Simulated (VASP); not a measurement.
# WO (F-43m) in VASP: further runs, part 2 of 2

VASP 6.6.1. The steps go on from the part before.

## Step 4: Single point, PBE+U, collinear spin, ferromagnetic start

This run uses another cell than the first one, of 10.34 Å³/atom, 0.736 times its volume.

File INCAR:

```
ALGO     = Normal         # electronic algorithm
EDIFF    = 1E-6           # SCF threshold, eV
ENCUT    = 520            # plane-wave cutoff, eV
GGA      = PE             # functional
ISIF     = 2              # what is computed and relaxed
ISMEAR   = 0              # smearing method
ISPIN    = 2              # spin polarisation
LASPH    = T              # aspherical terms in the spheres
LCHARG   = T              # write CHGCAR
LDAU     = T              # DFT+U
LDAUJ    = 0 0          
LDAUL    = 2 -1           # shell
LDAUPRINT= 1            
LDAUTYPE = 2            
LDAUU    = 6.2 0          # U, eV
LELF     = T              # ELF
LMAXMIX  = 4              # l up to which the mixer works
LORBIT   = 11             # projections on sites
LREAL    = F              # projectors in reciprocal space
LVHAR    = T            
LWAVE    = F              # write WAVECAR
MAGMOM   = 1 0            # initial moments
NBANDS   = 21             # bands
NELM     = 150            # most SCF steps
PREC     = Accurate       # precision mode
SIGMA    = 0.1            # smearing width, eV
```

File KPOINTS:

```
k-points
0
Gamma
  8 8 8
```

File POSCAR:

```
WO
1.0
    0.0000000000      2.1784500668      2.1784500668
    2.1784500668      0.0000000000      2.1784500668
    2.1784500668      2.1784500668      0.0000000000
W O
1 1
Direct
    0.0000000000      0.0000000000      0.0000000000
    0.2500000000      0.2500000000      0.2500000000
```

Potentials or basis: VASP PAW PBE potentials, release 64 (W_sv, O).

The run is started by

```bash
> cat potpaw_PBE.64/W_sv/POTCAR potpaw_PBE.64/O/POTCAR > POTCAR
> mpirun -np 1 vasp_std > vasp.out
```

OUTCAR:

```text
EDIFF = 1E-6
   ENCUT = 520
   GGA = PE
   ISIF = 2
   ISMEAR = 0
   ISPIN = 2
   LASPH = T
   LORBIT = 11
   LREAL = F
   NELM = 150
   PREC = Accurate

 ion  position               nearest neighbor table
   1  0.000  0.000  0.000-   2 1.89   2 1.89   2 1.89   2 1.89
   2  0.250  0.250  0.250-   1 1.89   1 1.89   1 1.89   1 1.89

  LATTYP: Found a face centered cubic cell.
 ALAT       =     4.3569001336

  Lattice vectors:

 A1 = (   0.0000000000,   2.1784500668,   2.1784500668)
 A2 = (   2.1784500668,   0.0000000000,   2.1784500668)
 A3 = (   2.1784500668,   2.1784500668,   0.0000000000)

Analysis of symmetry for initial positions (statically):
=====================================================================
 Subroutine PRICEL returns:
 Original cell was already a primitive cell.

 Routine SETGRP: Setting up the symmetry group for a
 face centered cubic supercell.

 Subroutine GETGRP returns: Found 24 space group operations
 (whereof 24 operations were pure point group operations)
 out of a pool of 48 trial point group operations.

The static configuration has the point symmetry T_d .

Analysis of symmetry for dynamics (positions and initial velocities):
=====================================================================
 Subroutine PRICEL returns:
 Original cell was already a primitive cell.

 Routine SETGRP: Setting up the symmetry group for a
[... 191 lines left out ...]
  o =  0.3475  v =  0.0000  0.0000  0.0000  0.0000  0.0000  1.0000  0.0000  0.0000  0.0000  0.0000      0.0000  0.0000  0.0000  0.0000  0.0000  0.0000  0.0000  0.0000  0.0000  0.0000
  o =  0.3476  v =  0.0000  0.0000  0.0000  0.0000  0.0000  0.0000  0.0000 -0.0093 -0.0000 -1.0000      0.0000  0.0000  0.0000  0.0000  0.0000  0.0000  0.0000  0.0000  0.0000  0.0000
  o =  0.3476  v =  0.0000  0.0000  0.0000  0.0000  0.0000  0.0000 -0.0000 -1.0000 -0.0000  0.0093      0.0000  0.0000  0.0000  0.0000  0.0000  0.0000  0.0000  0.0000  0.0000  0.0000
  o =  0.3723  v =  0.0000 -0.0000  0.0682  0.0000  0.9977  0.0000  0.0000  0.0000  0.0000  0.0000      0.0000  0.0000  0.0000  0.0000  0.0000  0.0000  0.0000  0.0000  0.0000  0.0000
  o =  0.3723  v =  0.0000  0.0000 -0.9977  0.0000  0.0682  0.0000  0.0000  0.0000  0.0000  0.0000      0.0000  0.0000  0.0000  0.0000  0.0000  0.0000  0.0000  0.0000  0.0000  0.0000

 number of electron      19.9999995 magnetization       0.0557896

 Free energy of the ion-electron system (eV)
  ---------------------------------------------------
  ext. energy  EPLUGINS =         0.00000000
  ---------------------------------------------------
  free energy    TOTEN  =        -9.71814439 eV

  energy without entropy =       -9.71299587  energy(sigma->0) =       -9.71557013

 E-fermi :  12.6511     XC(G=0): -13.6834

 val. band max:       12.6210049841   @ k =   0.0000   0.0000   0.0000
 cond. band min:      12.6884101770   @ k =   0.1250   0.1250   0.0000
 fundamental gap:      0.0674051930
 Fermi energy:        12.6511374649

 spin component 1

 k-point     1 :       0.0000    0.0000    0.0000
  band No.  band energies     occupation
      1     -63.1628      1.00000
      2     -27.2592      1.00000
      3     -27.2592      1.00000
      4     -27.2592      1.00000
      5     -11.5273      1.00000
      6       2.2474      1.00000
[... 1145 lines left out ...]
     20      36.5726      0.00000
     21      37.2396      0.00000

 [... further k-points ...]
[... 5 lines left out ...]
  --------------------------------------------------------------------------------------
  -------------------------------------------------------------------------------------
  Total       14.1972842     14.1972842     14.1972842      0.0000000      0.0000000      0.0000000
  in kB     1100.1275318   1100.1275318   1100.1275318      0.0000000      0.0000000      0.0000000
  external PRESSURE =    1100.1275318 kB  Pullay stress =       0.0000000 kB

 VOLUME and BASIS-vectors are now :
 -----------------------------------------------------------------------------
  energy-cutoff  :      520.00
  volume of cell :       20.68
      direct lattice vectors                 reciprocal lattice vectors
     0.000000000  2.178450067  2.178450067    -0.229520983  0.229520983  0.229520983
     2.178450067  0.000000000  2.178450067     0.229520983 -0.229520983  0.229520983
     2.178450067  2.178450067  0.000000000     0.229520983  0.229520983 -0.229520983

 POSITION                                       TOTAL-FORCE (eV/Angst)
 -----------------------------------------------------------------------------------
      0.00000      0.00000      0.00000        -0.000000     -0.000000     -0.000000
      1.08923      1.08923      1.08923         0.000000      0.000000      0.000000
 -----------------------------------------------------------------------------------
    total drift:                                0.000000      0.000000     -0.000000

  FREE ENERGIE OF THE ION-ELECTRON SYSTEM (eV)
  ---------------------------------------------------
  free  energy   TOTEN  =        -9.7181443904 eV

  energy  without entropy=       -9.7129958734  energy(sigma->0) =       -9.71557013

 total charge

# of ion       s       p       d       tot
------------------------------------------
    1        2.344   6.452   3.462  12.259
    2        1.596   3.718   0.000   5.314
--------------------------------------------------
tot          3.941  10.170   3.462  17.573

 magnetization (x)

# of ion       s       p       d       tot
------------------------------------------
    1        0.001   0.000   0.049   0.050
    2        0.000   0.001   0.000   0.001
--------------------------------------------------
tot          0.001   0.001   0.049   0.050
```

stdout:

```text
POSCAR found type information on POSCAR W O
 POSCAR found :  2 types and       2 ions
 scaLAPACK will be used
 LDA part: xc-table for (Slater+PW92), standard interpolation
 POSCAR, INCAR and KPOINTS ok, starting setup
 FFT: planning ... GRIDC
 FFT: planning ... GRID_SOFT
 FFT: planning ... GRID
 WAVECAR not read
 entering main loop
```

Run time: 34 s. Hardware: 1 thread of AMD EPYC 9R45 (Zen 5), shared host; peak memory 0.13 GiB.

What came out:

```
Free energy                                           : -9.7181 eV
Pressure                                              : 110.0 GPa
Net moment                                            : 0.06 μB per cell
Site moments                                          : W +0.05; O +0.00 μB
Valence electrons inside the program's atomic spheres : W 12.26; O 5.31
```

Eigenvalues of the final occupation matrices:
```
    site  spin  trace               eigenvalues
site 1 d     1   1.79  0.35 0.35 0.35 0.37 0.37
site 1 d     2   1.74  0.35 0.35 0.35 0.35 0.35
```

Caveat: spin-orbit coupling is left out, which moves the levels of the heavy elements. The state reached can hang on the start; a lower one may exist.

## Step 5: Single point, PBE+U, collinear spin, ferromagnetic start

File INCAR:

```
SYSTEM = WO
  PREC = Accurate
  ENCUT = 520
  EDIFF = 1E-7
  ISMEAR = 0
  SIGMA = 0.1
  LREAL = .FALSE.
  LASPH = .TRUE.
  NELM = 150
  ALGO = Normal
  ISIF = 2
  LWAVE = .FALSE.
  LCHARG = .TRUE.
  ISPIN = 2
  MAGMOM = 0.86 0.13
  LORBIT = 11
  LMAXMIX = 4
  LDAU = .TRUE.
  LDAUTYPE = 2
  LDAUL = 2 -1
  LDAUU = 6.2 0
  LDAUJ = 0 0
  LDAUPRINT = 1
  GGA = PE
  LELF = .TRUE.
  LVHAR = .TRUE.
  NBANDS = 21
```

File KPOINTS:

```
regular mesh
0
G
  8 8 8
  0 0 0
```

File POSCAR:

```
WO
1.0
    0.0000000000      2.4125935817      2.4125935817
    2.4125935817      0.0000000000      2.4125935817
    2.4125935817      2.4125935817      0.0000000000
W O
1 1
Direct
    0.0000000000      0.0000000000      0.0000000000
    0.2500000000      0.2500000000      0.2500000000
```

Potentials or basis: VASP PAW PBE potentials, release 64 (W_sv, O).

The run is started by

```bash
> cat potpaw_PBE.64/W_sv/POTCAR potpaw_PBE.64/O/POTCAR > POTCAR
> mpirun -np 1 vasp_std > vasp.out
```

OUTCAR:

```text
SYSTEM = WO
   PREC = Accurate
   ENCUT = 520
   EDIFF = 1E-7
   ISMEAR = 0
   LREAL = .FALSE.
   LASPH = .TRUE.
   NELM = 150
   ISIF = 2
   ISPIN = 2
   LORBIT = 11
   GGA = PE

 ion  position               nearest neighbor table
   1  0.000  0.000  0.000-   2 2.09   2 2.09   2 2.09   2 2.09
   2  0.250  0.250  0.250-   1 2.09   1 2.09   1 2.09   1 2.09

  LATTYP: Found a face centered cubic cell.
 ALAT       =     4.8251871634

  Lattice vectors:

 A1 = (   0.0000000000,   2.4125935817,   2.4125935817)
 A2 = (   2.4125935817,   0.0000000000,   2.4125935817)
 A3 = (   2.4125935817,   2.4125935817,   0.0000000000)

Analysis of symmetry for initial positions (statically):
=====================================================================
 Subroutine PRICEL returns:
 Original cell was already a primitive cell.

 Routine SETGRP: Setting up the symmetry group for a
 face centered cubic supercell.

 Subroutine GETGRP returns: Found 24 space group operations
 (whereof 24 operations were pure point group operations)
 out of a pool of 48 trial point group operations.

The static configuration has the point symmetry T_d .

Analysis of symmetry for dynamics (positions and initial velocities):
=====================================================================
 Subroutine PRICEL returns:
 Original cell was already a primitive cell.

 Routine SETGRP: Setting up the symmetry group for a
 face centered cubic supercell.

 Subroutine GETGRP returns: Found 24 space group operations
 (whereof 24 operations were pure point group operations)
 out of a pool of 48 trial point group operations.

The dynamic configuration has the point symmetry T_d .

Analysis of structural, dynamic, and magnetic symmetry:
=====================================================================
[... 182 lines left out ...]
  o =  0.2611  v =  0.0000  0.1897  0.0000  0.9818  0.0000  0.0000  0.0000  0.0000  0.0000  0.0000      0.0000  0.0000  0.0000  0.0000  0.0000  0.0000  0.0000  0.0000  0.0000  0.0000
  o =  0.8132  v =  0.0000 -0.0000 -0.9896  0.0000  0.1439  0.0000  0.0000  0.0000  0.0000  0.0000      0.0000  0.0000  0.0000  0.0000  0.0000  0.0000  0.0000  0.0000  0.0000  0.0000
  o =  0.8132  v =  0.0000  0.0000 -0.1439 -0.0000 -0.9896  0.0000  0.0000  0.0000  0.0000  0.0000      0.0000  0.0000  0.0000  0.0000  0.0000  0.0000  0.0000  0.0000  0.0000  0.0000

 number of electron      19.9999997 magnetization       1.9999150

 Free energy of the ion-electron system (eV)
  ---------------------------------------------------
  ext. energy  EPLUGINS =         0.00000000
  ---------------------------------------------------
  free energy    TOTEN  =       -12.96931835 eV

  energy without entropy =      -12.96931833  energy(sigma->0) =      -12.96931834

 E-fermi :   8.8690     XC(G=0): -11.8407

 val. band max:        8.5450272489   @ k =   0.3750   0.0000   0.0000
 cond. band min:       9.1893644070   @ k =  -0.2500   0.5000   0.2500
 fundamental gap:      0.6443371581
 Fermi energy:         8.8690024159

 spin component 1

 k-point     1 :       0.0000    0.0000    0.0000
  band No.  band energies     occupation
      1     -67.7911      1.00000
      2     -31.9835      1.00000
      3     -31.9835      1.00000
      4     -31.9834      1.00000
      5     -13.1505      1.00000
      6       0.7008      1.00000
[... 1145 lines left out ...]
     20      29.0939      0.00000
     21      29.4119      0.00000

 [... further k-points ...]
[... 5 lines left out ...]
  --------------------------------------------------------------------------------------
  -------------------------------------------------------------------------------------
  Total        1.0255164      1.0255164      1.0255164     -0.0000000      0.0000000      0.0000000
  in kB       58.5019993     58.5019993     58.5019993     -0.0000000      0.0000000      0.0000000
  external PRESSURE =      58.5019993 kB  Pullay stress =       0.0000000 kB

 VOLUME and BASIS-vectors are now :
 -----------------------------------------------------------------------------
  energy-cutoff  :      520.00
  volume of cell :       28.09
      direct lattice vectors                 reciprocal lattice vectors
     0.000000000  2.412593582  2.412593582    -0.207245847  0.207245847  0.207245847
     2.412593582  0.000000000  2.412593582     0.207245847 -0.207245847  0.207245847
     2.412593582  2.412593582  0.000000000     0.207245847  0.207245847 -0.207245847

 POSITION                                       TOTAL-FORCE (eV/Angst)
 -----------------------------------------------------------------------------------
      0.00000      0.00000      0.00000         0.000000      0.000000      0.000000
      1.20630      1.20630      1.20630        -0.000000     -0.000000     -0.000000
 -----------------------------------------------------------------------------------
    total drift:                                0.000000      0.000000      0.000000

  FREE ENERGIE OF THE ION-ELECTRON SYSTEM (eV)
  ---------------------------------------------------
  free  energy   TOTEN  =       -12.9693183504 eV

  energy  without entropy=      -12.9693183261  energy(sigma->0) =      -12.96931834

 total charge

# of ion       s       p       d       tot
------------------------------------------
    1        2.287   6.251   3.083  11.621
    2        1.569   3.533   0.000   5.102
--------------------------------------------------
tot          3.856   9.784   3.083  16.723

 magnetization (x)

# of ion       s       p       d       tot
------------------------------------------
    1        0.024   0.014   1.680   1.718
    2        0.000   0.037   0.000   0.037
--------------------------------------------------
tot          0.024   0.051   1.680   1.754
```

OSZICAR:

```text
N       E                     dE             d eps       ncg     rms          rms(c)
DAV:   1     0.165051887441E+03    0.16505E+03   -0.97954E+03  2436   0.999E+02
DAV:   2    -0.813703883495E+01   -0.17319E+03   -0.16613E+03  2615   0.314E+02
DAV:   3    -0.146334959340E+02   -0.64965E+01   -0.64583E+01  2876   0.586E+01
DAV:   4    -0.146726213756E+02   -0.39125E-01   -0.39123E-01  2626   0.493E+00
DAV:   5    -0.146729241880E+02   -0.30281E-03   -0.30281E-03  2866   0.416E-01    0.208E+01
DAV:   6    -0.118143856035E+02    0.28585E+01   -0.90337E+00  2586   0.265E+01    0.710E+00
DAV:   7    -0.122417236286E+02   -0.42734E+00   -0.15326E+00  2601   0.801E+00    0.595E+00
DAV:   8    -0.125797039824E+02   -0.33798E+00   -0.28190E+00  2556   0.751E+00    0.325E+00
DAV:   9    -0.129392205361E+02   -0.35952E+00   -0.27499E-01  2521   0.273E+00    0.143E+00
DAV:  10    -0.129606424929E+02   -0.21422E-01   -0.34207E-02  2656   0.988E-01    0.517E-01
DAV:  11    -0.129685631473E+02   -0.79207E-02   -0.31473E-03  2666   0.287E-01    0.170E-01
DAV:  12    -0.129690268803E+02   -0.46373E-03   -0.67481E-04  2746   0.133E-01    0.860E-02
DAV:  13    -0.129692235953E+02   -0.19672E-03   -0.22425E-04  2601   0.982E-02    0.574E-02
DAV:  14    -0.129692595866E+02   -0.35991E-04   -0.36612E-05  2611   0.415E-02    0.294E-02
DAV:  15    -0.129693177274E+02   -0.58141E-04   -0.62217E-05  2541   0.393E-02    0.363E-03
DAV:  16    -0.129693181575E+02   -0.43007E-06   -0.22578E-06  2836   0.936E-03    0.310E-03
DAV:  17    -0.129693183150E+02   -0.15745E-06   -0.37657E-07  2403   0.373E-03    0.126E-03
DAV:  18    -0.129693183504E+02   -0.35483E-07   -0.35083E-08  1576   0.116E-03
   1 F= -.12969318E+02 E0= -.12969318E+02  d E =-.243010E-07  mag=     2.0000
```

stdout:

```text
POSCAR found type information on POSCAR W O
 POSCAR found :  2 types and       2 ions
 scaLAPACK will be used
 LDA part: xc-table for (Slater+PW92), standard interpolation
 POSCAR, INCAR and KPOINTS ok, starting setup
 FFT: planning ... GRIDC
 FFT: planning ... GRID_SOFT
 FFT: planning ... GRID
 WAVECAR not read
 entering main loop
```

Wall time 34 s (1 thread of AMD EPYC 9R45 (Zen 5), shared host); peak memory 0.15 GiB.

Results:

| Item | Value |
| --- | --- |
| Free energy | -12.9693 eV |
| Pressure | 5.9 GPa |
| Band gap on the k mesh | 0.64 eV, indirect (least direct gap 1.02 eV) |
| Net moment | 2.00 μB per cell |
| Site moments | W +1.72; O +0.04 μB |
| Valence electrons inside the program's atomic spheres | W 11.62; O 5.10 |

Levels at points of the mesh, in eV from the valence-band top:
Spin up:
```
           k point  band 8  band 9  band 10  band 11  band 12  band 13  band 14  band 15
(0.00, 0.00, 0.00)   -7.84   -3.48    -3.44    -3.44     3.51     3.51     3.51    11.86
(0.50, 0.00, 0.00)   -7.71   -2.69    -2.69    -0.71     2.23     2.51     2.51     6.16
(0.50, 0.50, 0.00)   -6.58   -2.51    -2.49    -2.37     2.11     2.11     6.77     6.94
```
Spin down:
```csv
k point,band 5,band 6,band 7,band 8,band 9,band 10,band 11,band 12,band 13,band 14
"(0.00, 0.00, 0.00)",-21.54,-7.47,-7.47,-7.47,-2.87,2.62,2.62,4.32,4.32,4.32
"(0.50, 0.00, 0.00)",-20.93,-7.93,-6.98,-6.98,-0.09,2.64,2.64,3.14,3.56,3.56
"(0.50, 0.50, 0.00)",-20.73,-8.43,-6.36,-6.36,-1.88,1.41,3.20,3.20,4.23,7.76
```

Eigenvalues of the final occupation matrices:
```csv
site,spin,trace,eigenvalues
site 1 d,1,2.41,0.26 0.26 0.26 0.81 0.81
site 1 d,2,0.72,0.04 0.04 0.21 0.21 0.21
```

Caveat: spin-orbit coupling is left out, which moves the levels of the heavy elements. The state reached can hang on the start; a lower one may exist.

## Step 6: Overview

| task | spin | cell | k mesh | cutoff (eV) | smearing | gap on the mesh (eV) | pressure (GPa) | moment (μB) |
| --- | --- | --- | --- | --- | --- | --- | --- | --- |
| relaxation of cell and atoms | collinear, ferromagnetic start | relaxed from a = 3.412 Å, angles 60.0°, 2 atoms | 10 × 10 × 10 | 600 | gaussian 0.02 eV | 0.67 | -0.1 | 2.00 |
| single point | collinear, antiferromagnetic start | a = 3.168, b = 3.168, c = 6.335 Å, angles 60.0°, 4 atoms | 10 × 10 × 5 | 520 | gaussian 0.02 eV | 0.56 | 83.3 | 0.00 |
| single point | collinear, ferromagnetic start | a = 3.081 Å, angles 60.0°, 2 atoms | 8 × 8 × 8 | 520 | gaussian 0.1 eV | none | 110.0 | 0.06 |
| single point | collinear, ferromagnetic start | a = 3.412 Å, angles 60.0°, 2 atoms | 8 × 8 × 8 | 520 | gaussian 0.1 eV | 0.64 | 5.9 | 2.00 |

Alike in all rows: level PBE+U; potentials or basis VASP PAW PBE potentials, release 64 (W_sv, O); W d U = 6.2 eV.

Caveats: spin-orbit coupling is left out, which moves the levels of the heavy elements.

Absolute energies hang on the potentials; compare differences alone.
